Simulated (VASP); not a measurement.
# CdS (P6_3mc) in VASP: notebook

The runs below take CdS through single point, with HSE06, PBE-based screened hybrid with 50 % exact exchange, PBE-based screened hybrid with 10 % exact exchange.

Everything below comes from runs of VASP 6.6.1. Logs are shortened: lines on timing, memory, paths and dates and some standing lists are left out, and cuts for length are marked.

## 1. The cell of the first run

Symmetry: P6_3mc, No. 186, hexagonal system. The conventional cell has a = 4.165 Å, b = 4.165 Å, c = 6.766 Å, α = 90.00°, β = 90.00°, γ = 120.00°. Cd (site symmetry 3m) has 4 S at 2.54 to 2.55 Å within 3.4 Å. S (site symmetry 3m) has 4 Cd at 2.54 to 2.55 Å within 3.4 Å.

## 2. Single point, HSE06

POSCAR

```
CdS
1.0
    4.1646212372      0.0000000000      0.0000000000
   -2.0823106186      3.6066677886      0.0000000000
    0.0000000000      0.0000000000      6.7659754123
Cd S
2 2
Direct
    0.3333333333      0.6666666667     -0.0009650885
    0.6666666667      0.3333333333      0.4990349115
    0.3333333333      0.6666666667      0.3759650885
    0.6666666667      0.3333333333      0.8759650885
```

INCAR.step1

```
SYSTEM = CdS
PREC = Accurate
ENCUT = 520
EDIFF = 1E-5
ISMEAR = 0
SIGMA = 0.01
LREAL = .False.
LASPH = .True.
NELM = 80
ALGO = Normal
ISIF = 2
LWAVE = .True.
GGA = PE
NBANDS = 26
KPAR = 2
```

INCAR.step2

```
SYSTEM = CdS
PREC = Accurate
ENCUT = 520
EDIFF = 1E-6
ISMEAR = 0
SIGMA = 0.01
LREAL = .False.
LASPH = .True.
NELM = 80
ALGO = Normal
ISIF = 2
LWAVE = .False.
LCHARG = .True.
GGA = PE
LHFCALC = .True.
HFSCREEN = 0.2079
PRECFOCK = Normal
LVHAR = .True.
ISTART = 1
NBANDS = 26
KPAR = 2
```

KPOINTS

```
Automatic mesh
0
Gamma
  6 6 2
  0 0 0
```

Potentials or basis: VASP PAW PBE potentials, release 64 (Cd, S).

The run is started by

```
$ cat potpaw_PBE.64/Cd/POTCAR potpaw_PBE.64/S/POTCAR > POTCAR
$ cp INCAR.step1 INCAR
$ mpirun -np 2 vasp_std > vasp.out
$ cp INCAR.step2 INCAR
$ mpirun -np 2 vasp_std > vasp.out
```

OUTCAR:

```text
SYSTEM = CdS
   PREC = Accurate
   ENCUT = 520
   EDIFF = 1E-6
   ISMEAR = 0
   LREAL = .False.
   LASPH = .True.
   NELM = 80
   ISIF = 2
   GGA = PE
   LHFCALC = .True.
   HFSCREEN = 0.2079
   PRECFOCK = Normal
   ISTART = 1

 ion  position               nearest neighbor table
   1  0.333  0.667  0.999-   4 2.54   4 2.54   4 2.54   3 2.55
   2  0.667  0.333  0.499-   3 2.54   3 2.54   3 2.54   4 2.55
   3  0.333  0.667  0.376-   2 2.54   2 2.54   2 2.54   1 2.55
   4  0.667  0.333  0.876-   1 2.54   1 2.54   1 2.54   2 2.55

  LATTYP: Found a hexagonal cell.
 ALAT       =     4.1646212372
 C/A-ratio  =     1.6246316356

  Lattice vectors:

 A1 = (   4.1646212372,   0.0000000000,   0.0000000000)
 A2 = (  -2.0823106186,   3.6066677886,   0.0000000000)
 A3 = (   0.0000000000,   0.0000000000,   6.7659754123)

Analysis of symmetry for initial positions (statically):
=====================================================================
 Subroutine PRICEL returns:
 Original cell was already a primitive cell.

 Routine SETGRP: Setting up the symmetry group for a
 hexagonal supercell.

 Subroutine GETGRP returns: Found 12 space group operations
 (whereof  6 operations were pure point group operations)
 out of a pool of 24 trial point group operations.

The static configuration has the point symmetry C_3v.
 The point group associated with its full space group is C_6v.

Analysis of symmetry for dynamics (positions and initial velocities):
=====================================================================
 Subroutine PRICEL returns:
 Original cell was already a primitive cell.

 Routine SETGRP: Setting up the symmetry group for a
 hexagonal supercell.

 Subroutine GETGRP returns: Found 12 space group operations
 (whereof  6 operations were pure point group operations)
 out of a pool of 24 trial point group operations.

The dynamic configuration has the point symmetry C_3v.
 The point group associated with its full space group is C_6v.

 Subroutine INISYM returns: Found 12 space group operations
 (whereof  6 operations are pure point group operations),
 and found     1 'primitive' translations

----------------------------------------------------------------------------------------

                                     Primitive cell

  volume of cell :     101.6277

  direct lattice vectors                    reciprocal lattice vectors
     4.164621237  0.000000000  0.000000000     0.240117875  0.138632120  0.000000000
    -2.082310619  3.606667789  0.000000000     0.000000000  0.277264239  0.000000000
     0.000000000  0.000000000  6.765975412     0.000000000  0.000000000  0.147798350

  length of vectors
     4.164621237  4.164621237  6.765975412     0.277264239  0.277264239  0.147798350

  position of ions in fractional coordinates (direct lattice)
     0.333333333  0.666666667  0.999034911
     0.666666667  0.333333333  0.499034911
     0.333333333  0.666666667  0.375965089
     0.666666667  0.333333333  0.875965089

  ion indices of the primitive-cell ions
   primitive index   ion index
                 1           1
                 2           2
                 3           3
                 4           4

----------------------------------------------------------------------------------------

 KPOINTS: Automatic mesh

Automatic generation of k-mesh.
 Grid dimensions read from file:
 generate k-points for:    6    6    2

 Generating k-lattice:

  Cartesian coordinates                     Fractional coordinates (reciprocal lattice)
     0.040019646  0.023105353  0.000000000     0.166666667  0.000000000  0.000000000
     0.000000000  0.046210707  0.000000000     0.000000000  0.166666667  0.000000000
     0.000000000  0.000000000  0.073899175     0.000000000  0.000000000  0.500000000

  Length of vectors
     0.046210707  0.046210707  0.073899175

  Shift w.r.t. Gamma in fractional coordinates (k-lattice)
     0.000000000  0.000000000  0.000000000

 Subroutine IBZKPT returns following result:
 ===========================================

 Found     14 irreducible k-points:

 Following reciprocal coordinates:
            Coordinates               Weight
  0.000000  0.000000  0.000000      1.000000
  0.166667 -0.000000  0.000000      6.000000
  0.333333 -0.000000  0.000000      6.000000
  0.500000 -0.000000  0.000000      3.000000
  0.166667  0.166667  0.000000      6.000000
  0.333333  0.166667  0.000000     12.000000
  0.333333  0.333333  0.000000      2.000000
  0.000000  0.000000  0.500000      1.000000
  0.166667 -0.000000  0.500000      6.000000
  0.333333 -0.000000  0.500000      6.000000
  0.500000 -0.000000  0.500000      3.000000
  0.166667  0.166667  0.500000      6.000000
  0.333333  0.166667  0.500000     12.000000
  0.333333  0.333333  0.500000      2.000000
   k-points           NKPTS =     14   k-points in BZ     NKDIM =     72   number of bands    NBANDS=     26
   number of dos      NEDOS =    301   number of ions     NIONS =      4
   total plane-waves  NPLWV =  51200
   dimension x,y,z NGX =    32 NGY =   32 NGZ =   50
   dimension x,y,z NGXF=    64 NGYF=   64 NGZF=  100
   ions per type =               2   2
   NGX,Y,Z   is equivalent  to a cutoff of  12.77, 12.77, 12.29 a.u.
   NGXF,Y,Z  is equivalent  to a cutoff of  25.55, 25.55, 24.57 a.u.
 SYSTEM =  CdS
   PREC   = accura    normal or accurate (medium, high low for compatibility)
   ISTART =      1    job   : 0-new  1-cont  2-samecut
   ICHARG =      0    charge: 1-file 2-atom 10-const
   ISPIN  =      1    spin polarized calculation?
   LNONCOLLINEAR =      F non collinear calculations
   LSORBIT =      F    spin-orbit coupling
   LASPH  =      T    aspherical Exc in radial PAW
   ENCUT  =  520.0 eV  38.22 Ry    6.18 a.u.   7.74  7.74 12.58*2*pi/ulx,y,z
   NELM   =     80;   NELMIN=  2; NELMDL=  0     # of ELM steps
   EDIFF  = 0.1E-05   stopping-criterion for ELM
   LREAL  =      F    real-space projection
   EDIFFG = 0.1E-04   stopping-criterion for IOM
   NSW    =      0    number of steps for IOM
   IBRION =     -1    ionic relax: 0-MD 1-quasi-New 2-CG
   NFREE  =      0    steps in history (QN), initial steepest desc. (CG)
   ISIF   =      2    stress and relaxation
   ISYM   =      3    0-nonsym 1-usesym 2-fastsym
   POTIM  = 0.5000    time-step for ionic-motion
   TEBEG  =    0.0;   TEEND  =   0.0 temperature during run
   PSTRESS=    0.0 pullay stress
   NELECT =      36.0000    total number of electrons
   NUPDOWN=      -1.0000    fix difference up-down
   EMIN   =  10.00;   EMAX   =-10.00  energy-range for DOS
   EFERMI =   0.00;   METHOD = LEGACY
   ISMEAR =     0;   SIGMA  =   0.01  broadening in eV -4-tet -1-fermi 0-gaus
   EFERMI_NEDOS =   21; number of points for ismear=-14 and -15
   IALGO  =     38    algorithm
   IMIX   =      1    mixing-type and parameters
     AMIX     =   0.40;   BMIX     =  1.00
     AMIX_MAG =   1.60;   BMIX_MAG =  1.00
  volume/ion in A,a.u.               =      25.41       171.45
  Fermi-wavevector in a.u.,A,eV,Ry     =   1.158346  2.188957 18.255828  1.341765
  Thomas-Fermi vector in A             =   2.294949
   LORBIT       =      0    0 simple, 1 ext, 2 COOP (PROOUT), +10 PAW based schemes
   GGA     = PE    functional components
   LHFCALC =     T    Hartree Fock is set to
   PRECFOCK=normal    Normal, Fast or Accurate (Low or Medium for compatibility)
   ENCUT4O =  -1.0   cutoff for four orbital integrals eV
   NKREDX  =     1    reduce k-point grid by
   NKREDY  =     1    reduce k-point grid by
   NKREDZ  =     1    reduce k-point grid by
   AEXX    =    0.2500 exact exchange contribution
   HFSCREEN=    0.2079 screening length (either q_TF or 0.3 A-1)
   HFSCREENC=   0.2079 screening length for correlation (either q_TF or 0.3 A-1)
   ENCUTFOCK=  -1.0 apply spherical cutoff to Coloumb kernel
   IVDW    =     0    specifies the selected vdW correction
   LEPSILON=     F    determine dielectric tensor
   LRPA    =     F    only Hartree local field effects (RPA)
 non-spin polarized calculation
 Gauss-broadening in eV      SIGMA  =   0.01
  energy-cutoff  :      520.00
  volume of cell :      101.63
 maximum number of plane-waves:      2786
 NGX is ok and might be reduce to    32

 number of electron      35.9999998 magnetization

 Free energy of the ion-electron system (eV)
  ---------------------------------------------------
  ext. energy  EPLUGINS =         0.00000000
  ---------------------------------------------------
  free energy    TOTEN  =       -15.25309194 eV

  energy without entropy =      -15.25309194  energy(sigma->0) =      -15.25309194

 E-fermi :   0.5755     XC(G=0):  -7.5009

 val. band max:        0.4622816938   @ k =   0.0000   0.0000   0.0000
 cond. band min:       2.6565480060   @ k =   0.0000   0.0000   0.0000
 fundamental gap:      2.1942663121
 Fermi energy:         0.5754690156

 k-point     1 :       0.0000    0.0000    0.0000
  band No.  band energies     occupation
      1     -12.9520      2.00000
      2     -12.5147      2.00000
      3      -8.2929      2.00000
      4      -8.2871      2.00000
      5      -8.2871      2.00000
      6      -8.2065      2.00000
[... 18 lines left out ...]
     25       9.2512      0.00000
     26       9.3401      0.00000

 k-point     2 :       0.1667   -0.0000    0.0000
  band No.  band energies     occupation
      1     -12.8548      2.00000
      2     -12.4739      2.00000
      3      -8.2629      2.00000
      4      -8.2514      2.00000
      5      -8.2045      2.00000
      6      -8.1590      2.00000
[... 18 lines left out ...]
     25       9.1695      0.00000
     26       9.8561      0.00000

 k-point     3 :       0.3333   -0.0000    0.0000
  band No.  band energies     occupation
      1     -12.6468      2.00000
      2     -12.4062      2.00000
      3      -8.2098      2.00000
      4      -8.1958      2.00000
      5      -8.0690      2.00000
      6      -8.0566      2.00000
[... 18 lines left out ...]
     25       9.8850      0.00000
     26      10.5933      0.00000

 k-point     4 :       0.5000   -0.0000    0.0000
  band No.  band energies     occupation
      1     -12.5255      2.00000
      2     -12.3904      2.00000
      3      -8.1922      2.00000
      4      -8.1780      2.00000
      5      -8.0098      2.00000
      6      -7.9913      2.00000
[... 18 lines left out ...]
     25      10.0096      0.00000
     26      11.8937      0.00000

 k-point     5 :       0.1667    0.1667    0.0000
  band No.  band energies     occupation
      1     -12.7016      2.00000
      2     -12.4207      2.00000
      3      -8.2168      2.00000
      4      -8.2087      2.00000
      5      -8.1008      2.00000
      6      -8.0948      2.00000
[... 18 lines left out ...]
     25       9.7838      0.00000
     26      10.2658      0.00000

 k-point     6 :       0.3333    0.1667    0.0000
  band No.  band energies     occupation
      1     -12.5267      2.00000
      2     -12.3911      2.00000
      3      -8.2039      2.00000
      4      -8.1524      2.00000
      5      -8.0292      2.00000
      6      -8.0168      2.00000
[... 137 lines left out ...]
 k-point    11 :       0.5000   -0.0000    0.5000
  band No.  band energies     occupation
      1     -12.4467      2.00000
      2     -12.4467      2.00000
      3      -8.1586      2.00000
      4      -8.1586      2.00000
      5      -8.0894      2.00000
      6      -8.0894      2.00000
[... 18 lines left out ...]
     25      10.1122      0.00000
     26      10.1122      0.00000

 k-point    12 :       0.1667    0.1667    0.5000
  band No.  band energies     occupation
      1     -12.5512      2.00000
      2     -12.5512      2.00000
      3      -8.1683      2.00000
      4      -8.1683      2.00000
      5      -8.1423      2.00000
      6      -8.1423      2.00000
[... 18 lines left out ...]
     25       9.6616      0.00000
     26       9.6616      0.00000

 k-point    13 :       0.3333    0.1667    0.5000
  band No.  band energies     occupation
      1     -12.4477      2.00000
      2     -12.4477      2.00000
      3      -8.1379      2.00000
      4      -8.1379      2.00000
      5      -8.0980      2.00000
      6      -8.0980      2.00000
[... 18 lines left out ...]
     25      10.1404      0.00000
     26      10.1404      0.00000

 k-point    14 :       0.3333    0.3333    0.5000
  band No.  band energies     occupation
      1     -12.4146      2.00000
      2     -12.4146      2.00000
      3      -8.1114      2.00000
      4      -8.1114      2.00000
      5      -8.0958      2.00000
      6      -8.0958      2.00000
[... 18 lines left out ...]
     25      10.9206      0.00000
     26      10.9206      0.00000

------------------------ aborting loop because EDIFF is reached ----------------------------------------

  FORCE on cell =-STRESS in cart. coord.  units (eV):
  Direction    XX          YY          ZZ          XY          YZ          ZX
  --------------------------------------------------------------------------------------
  -------------------------------------------------------------------------------------
  Total        0.3125298      0.3125298      0.2994890      0.0000000     -0.0000000      0.0000000
  in kB        4.9270843      4.9270843      4.7214932      0.0000000     -0.0000000      0.0000000
  external PRESSURE =       4.8585539 kB  Pullay stress =       0.0000000 kB

 VOLUME and BASIS-vectors are now :
 -----------------------------------------------------------------------------
  energy-cutoff  :      520.00
  volume of cell :      101.63
      direct lattice vectors                 reciprocal lattice vectors
     4.164621237  0.000000000  0.000000000     0.240117875  0.138632120  0.000000000
    -2.082310619  3.606667789  0.000000000     0.000000000  0.277264239  0.000000000
     0.000000000  0.000000000  6.765975412     0.000000000  0.000000000  0.147798350

 POSITION                                       TOTAL-FORCE (eV/Angst)
 -----------------------------------------------------------------------------------
     -0.00000      2.40445      6.75945         0.000000     -0.000000     -0.000296
      2.08231      1.20222      3.37646        -0.000000      0.000000     -0.000296
     -0.00000      2.40445      2.54377         0.000000     -0.000000      0.000296
      2.08231      1.20222      5.92676        -0.000000      0.000000      0.000296
 -----------------------------------------------------------------------------------
    total drift:                                0.000001     -0.000001     -0.000925

  FREE ENERGIE OF THE ION-ELECTRON SYSTEM (eV)
  ---------------------------------------------------
  free  energy   TOTEN  =       -15.2530919432 eV

  energy  without entropy=      -15.2530919432  energy(sigma->0) =      -15.25309194
```

It took 25 min on 2 MPI ranks of Intel Xeon Platinum 8488C (Sapphire Rapids), shared host; peak memory 0.35 GiB.

What came out:

- Free energy: -15.2531 eV
- Pressure: 0.5 GPa
- Band gap on the k mesh: 2.19 eV

Caveat: the k points lie up to 0.46 Å⁻¹ apart; the PAW data sets were made with another functional, which shifts forces and pressure a little.

## 3. Single point, PBE-based screened hybrid with 50 % exact exchange

POSCAR is that of step 2.

INCAR.step1

```
PREC = Accurate
ENCUT = 520
EDIFF = 1E-5
ISMEAR = 0
SIGMA = 0.01
LREAL = F
LASPH = T
NELM = 80
ALGO = Normal
ISIF = 2
LWAVE = T
LCHARG = F
GGA = PE
NBANDS = 26
KPAR = 2
```

INCAR.step2

```
PREC = Accurate
ENCUT = 520
EDIFF = 1E-6
ISMEAR = 0
SIGMA = 0.01
LREAL = F
LASPH = T
NELM = 80
ALGO = Normal
ISIF = 2
LWAVE = F
LCHARG = F
GGA = PE
LHFCALC = T
AEXX = 0.5
HFSCREEN = 0.1
PRECFOCK = Normal
ISTART = 1
NBANDS = 26
KPAR = 2
```

KPOINTS

```
Automatic mesh
0
Gamma
  6 6 2
```

Potentials or basis: VASP PAW PBE potentials, release 64 (Cd, S).

The run is started by

```
$ cat potpaw_PBE.64/Cd/POTCAR potpaw_PBE.64/S/POTCAR > POTCAR
$ cp INCAR.step1 INCAR
$ mpirun -np 2 vasp_std > vasp.out
$ cp INCAR.step2 INCAR
$ mpirun -np 2 vasp_std > vasp.out
```

It took 27 min on 2 MPI ranks of Intel Xeon Platinum 8488C (Sapphire Rapids), shared host; peak memory 0.36 GiB.

Results (log left out):

| Quantity | Value |
| --- | --- |
| Free energy | -19.6522 eV |
| Pressure | -0.7 GPa |
| Largest force | 0.004 eV/Å |
| Band gap on the k mesh | 3.95 eV |

Forces in eV/Å, atoms in the order of the input:
```
Cd   0.000  0.000 -0.004
Cd   0.000  0.000 -0.004
S    0.000  0.000  0.004
S    0.000  0.000  0.004
```

Stress tensor (GPa, compression positive):
```
-0.65  0.00  0.00
 0.00 -0.65  0.00
 0.00  0.00 -0.86
```

Levels at points of the mesh, in eV from the valence-band top:
```tsv
k point	band 15	band 16	band 17	band 18	band 19	band 20	band 21	band 22
(0.00, 0.00, 0.00)	-0.85	-0.06	0.00	0.00	3.95	5.68	9.53	9.53
(0.50, 0.00, 0.00)	-2.95	-2.09	-1.43	-0.85	6.67	6.70	7.78	9.67
(0.00, 0.00, 0.50)	-0.44	-0.44	-0.44	-0.44	5.71	5.71	9.19	9.19
(0.50, 0.00, 0.50)	-1.51	-1.51	-1.48	-1.48	6.26	6.26	8.33	8.33
```

Caveat: the k points lie up to 0.46 Å⁻¹ apart; the PAW data sets were made with another functional, which shifts forces and pressure a little.

[end of part 1 of 2]
